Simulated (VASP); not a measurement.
**ZrNbCN: single point with LDA**

Crystal: ZrNbCN.

```
Zr Nb C N
1.0
     1.61401    0.93185    5.30241
    -1.61401    0.93185    5.30241
     0.00000   -1.86370    5.30241
Zr Nb C N
1 1 1 1
Direct
  0.25235 0.25235 0.25235
  0.74678 0.74678 0.74678
  0.00328 0.00328 0.00328
  0.49760 0.49760 0.49760
```

* Program: VASP 6.6.1
* Task: single point
* Functional: LDA
* Potentials or basis: VASP PAW LDA potentials, release 64 (Zr_sv, Nb_sv, C, N)
* Cutoff: 600 eV
* k mesh: 8 × 8 × 8
* Occupations: methfessel-paxton, width 0.1 eV
* Spin: no spin polarisation

| Property | Result |
| --- | --- |
| Pressure | -15.1 GPa |
| Largest force | 0.072 eV/Å |
| Band gap on the k mesh | zero (band 17 reaches 12.29 eV, above the bottom of band 18 at 10.71 eV) |

Forces on the atoms (eV/Å):
```
Zr   0.000  0.000 -0.043
Nb   0.000  0.000  0.072
C    0.000  0.000  0.024
N    0.000  0.000 -0.053
```

Stress tensor (GPa, compression positive):
```
-15.18   0.00   0.00
  0.00 -15.18   0.00
  0.00   0.00 -14.98
```

Levels at points of the mesh, in eV from the Fermi level:
```tsv
k point	band 14	band 15	band 16	band 17	band 18	band 19	band 20	band 21
(0.00, 0.00, 0.00)	-1.48	-1.34	-1.34	-0.73	-0.73	-0.66	1.09	1.09
(0.50, 0.00, 0.00)	-4.39	-3.91	-3.30	-0.94	0.35	2.20	2.68	4.25
(0.50, 0.50, 0.00)	-3.72	-3.52	-2.05	-1.97	2.06	2.40	2.83	3.18
(0.50, 0.50, 0.50)	-4.39	-3.31	-3.31	0.07	0.07	0.53	1.21	1.56
```

Wall time 8.1 min on 1 thread of Intel Xeon 8259CL, with other jobs on the host, peak memory 0.33 GiB.
